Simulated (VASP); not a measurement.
TlGa: single point with PBE

TlGa:

```
Tl Ga
1.0
     3.65214    0.00000    0.00000
    -1.82607    3.16285    0.00000
     0.00000    0.00000    5.86829
Tl Ga
1 1
Direct
  0.33333 0.66667 0.50000
  0.00000 0.00000 0.00000
```

The cell was generated, and may not be a known phase.

```json
{"Program": "VASP 6.6.1", "Task": "single point", "Functional": "PBE", "Potentials or basis": "VASP PAW PBE potentials, release 64 (Tl_d, Ga_d)", "Cutoff": "520 eV", "k mesh": "6 × 6 × 4", "Occupations": "gaussian, width 0.1 eV", "Spin": "no spin polarisation", "Dipole correction": "no", "Further INCAR settings": "ALGO = Fast; EDIFF = 1e-06; NBANDS = 20"}
```

```
Pressure               : -4.7 GPa
Band gap on the k mesh : zero (bands 13 and 14 overlap by 3.93 eV)
```

Stress tensor (GPa, compression positive):
```
-5.02  0.00  0.00
 0.00 -5.02  0.00
 0.00  0.00 -4.06
```

Levels at points of the mesh, in eV from the Fermi level:
```
           k point  band 9  band 10  band 11  band 12  band 13  band 14  band 15  band 16  band 17  band 18
(0.00, 0.00, 0.00)  -11.22   -11.22    -8.45    -4.93    -2.05     5.83     5.83     8.01     8.01     8.05
(0.50, 0.00, 0.00)  -11.22   -11.13    -5.36    -4.24    -0.83     0.45     1.15     3.00     3.29     6.48
(0.00, 0.00, 0.50)  -11.22   -11.22    -7.70    -6.90     2.32     2.51     6.05     6.05     7.87     7.87
(0.50, 0.00, 0.50)  -11.21   -11.13    -4.85    -4.35    -1.71    -1.55     4.11     4.36     4.90     5.09
```

Run time: 66 s on 1 thread of Intel Xeon 8259CL, with other jobs on the host, peak memory 0.17 GiB.

Caveat: the cell stands under tension; spin-orbit coupling is left out, which moves the levels of the heavy elements.
